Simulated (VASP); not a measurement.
A run of VASP 6.6.1 is set up as follows.

The input INCAR:

```
PREC = Accurate
ENCUT = 520
EDIFF = 1E-6
ISMEAR = -1
SIGMA = 0.086
LREAL = F
LASPH = T
NELM = 60
ALGO = Normal
ISIF = 2
LWAVE = F
LCHARG = F
GGA = PS
NBANDS = 56
```

File KPOINTS:

```
regular mesh
0
Gamma
  3 3 4
```

The input POSCAR:

```
PtS2
1.0
    7.1052831617      0.0000000001      0.0000000000
   -3.5526415809      6.1533557190      0.0000000000
    0.0000000000      0.0000000000      5.1227110462
Pt S
4 8
Direct
    0.0115343182     -0.0006069859      0.0034079611
   -0.0109139595      0.4946778862      0.0197370102
    0.5036407710      0.0015879140     -0.0031986969
    0.4994738884      0.5051937742     -0.0111206741
    0.1538386843      0.3063960684      0.2292237429
    0.3195650519      0.1581195764      0.7644249236
    0.1772179768      0.8282583086      0.2284200669
    0.3245949226      0.6923633534      0.7632345383
    0.6544210219      0.3364146483      0.2206817815
    0.8425589718      0.1644874839      0.7445871855
    0.6730526555      0.8454009873      0.2369001470
    0.8320226753      0.6633713678      0.7588243735
```

Potentials or basis: VASP PAW PBE potentials, release 64 (Pt, S).

The run is started by

```sh
$ cat potpaw_PBE.64/Pt/POTCAR potpaw_PBE.64/S/POTCAR > POTCAR
$ mpirun -np 1 vasp_std > vasp.out
```

(1) Estimate the band gap on the k mesh.

(2) What does it give for the largest force?

## Answers

(1) 0.59 eV (least direct gap 0.80 eV).

(2) 2.599 eV/Å.

Caveat: the PAW data sets were made with another functional, which shifts forces and pressure a little; spin-orbit coupling is left out, which moves the levels of the heavy elements.

Timing: the PBEsol single point behind this (12 atoms in its input) took 3.8 min (wall time) on one MPI rank of Intel Xeon Platinum 8488C (Sapphire Rapids). The host was shared with other jobs, which can slow a run.
